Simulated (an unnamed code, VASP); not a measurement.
# TiSi2: VASP beside the unnamed code

```
CELL_PARAMETERS angstrom
-1.50517 1.73822 4.27530
1.50517 -1.73822 4.27530
1.50517 1.73822 -4.27530
ATOMIC_POSITIONS crystal
Ti 0.00000 0.00000 0.00000
Si 0.33039 0.33039 0.00000
Si 0.66961 0.66961 0.00000
```

Alike in both runs: task single point; functional PBEsol; k mesh 18 × 18 × 18; occupations gaussian, width 0.15 eV; no spin polarisation.

|  | VASP | unnamed code |
| --- | --- | --- |
| version | VASP 6.6.1 | unnamed code |
| potentials or method | VASP PAW PBE potentials, release 64 (Ti_sv, Si) | scalar-relativistic, plane waves, PAW |
| plane-wave cutoff (eV) | 520 | 520 |
| valence electrons in the cell | 20 | 20 |

VASP gave:

| Property | Result |
| --- | --- |
| gap on the k mesh at the Fermi level (eV) | none |
| pressure (GPa) | -9.6 |
| traceless stress, the component that is largest in VASP (GPa) | 0.79 |
| rms of the force components (eV/Å) | 0.020 |

Question: Estimate the unnamed code's values.

Answer: gap on the k mesh at the Fermi level (eV): none; pressure (GPa): -9.7; traceless stress, the component that is largest in VASP (GPa): 0.81; rms of the force components (eV/Å): 0.021.

VASP's potentials were made for PBE, not for PBEsol, and the unnamed code warns of the same on its side. Atom by atom the forces differ by 0.001 eV/Å (rms over components). A gap of «none» marks a metal or a gap that the smearing closes. With one functional, cell and mesh, what is left measures potentials, basis and numerics.

How long it took:

- unnamed code: 34 s of wall time on 2 threads of an Arm Neoverse N1, started by `dft run input.yaml --threads 2 --pin off --max-ram 4096MiB --backend cpu --events-out ev --progress --plain --runs-dir out`.

Each time is that of a single run on a shared host, so it is rough. A run may also have computed things that aren't shown. The unnamed code was a development build. These times show the scale of the cost.
